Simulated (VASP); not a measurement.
Wanted: the native input for a VASP 6.6.1 run.

| Property | Result |
| --- | --- |
| Task | single point |
| Functional | PBE |
| Potentials or basis | VASP PAW PBE potentials, release 64 (Ti_sv, Hg, Sb) |
| Cutoff | 520 eV |
| k mesh | 3 × 3 × 6 |
| Occupations | gaussian, width 0.1 eV |
| Spin | no spin polarisation |
| Dipole correction | no |
| Further INCAR settings | ALGO = Normal; EDIFF = 1e-07; NBANDS = 38 |

The structure of TiHg3Sb2 lies in POSCAR:

```
TiHg3Sb2
1.0
    5.7353386354     -0.0000000024      0.0000000000
   -2.8676693156      4.9669489588      0.0000000000
    0.0000000000      0.0000000000      5.4738506661
Ti Hg Sb
1 3 2
Direct
    0.0000000000      0.0000000000      0.0000000000
    0.5000000000      0.0000000000      0.5000000000
    0.5000000000      0.5000000000      0.5000000000
    0.0000000000      0.5000000000      0.5000000000
    0.3333333333      0.6666666667      0.0000000000
    0.6666666667      0.3333333333      0.0000000000
```

The cell was generated, and may not be a known phase.

These files were run (other wordings do the same):

INCAR

```
SYSTEM = TiHg3Sb2
PREC = Accurate ; ENCUT = 520
EDIFF = 1E-7 ; ISMEAR = 0
SIGMA = 0.1 ; LREAL = .False.
LASPH = .True. ; NELM = 60
ALGO = Normal ; ISIF = 2
LWAVE = .False. ; LCHARG = .True.
GGA = PE ; LELF = .True.
LVHAR = .True. ; NBANDS = 38
```

KPOINTS

```
regular mesh
0
Gamma
  3 3 6
  0 0 0
```

Potentials or basis: VASP PAW PBE potentials, release 64 (Ti_sv, Hg, Sb).

The run is started by

```sh
$ cat potpaw_PBE.64/Ti_sv/POTCAR potpaw_PBE.64/Hg/POTCAR potpaw_PBE.64/Sb/POTCAR > POTCAR
$ mpirun -np 1 vasp_std > vasp.out
```

Results of the run:

```yaml
Pressure: 0.3 GPa
Band_gap_on_the_k_mesh: zero (bands 29 and 30 overlap by 0.51 eV)
```

Caveat: the k points lie up to 0.42 Å⁻¹ apart, too coarse for converged energies and pressures of a metal; spin-orbit coupling is left out, which moves the levels of the heavy elements.

Wall time 2 min on 1 thread of Intel(R) Xeon(R) Platinum 8375C CPU @ 2.90GHz (Ice Lake), on a shared host, peak memory 0.33 GiB.
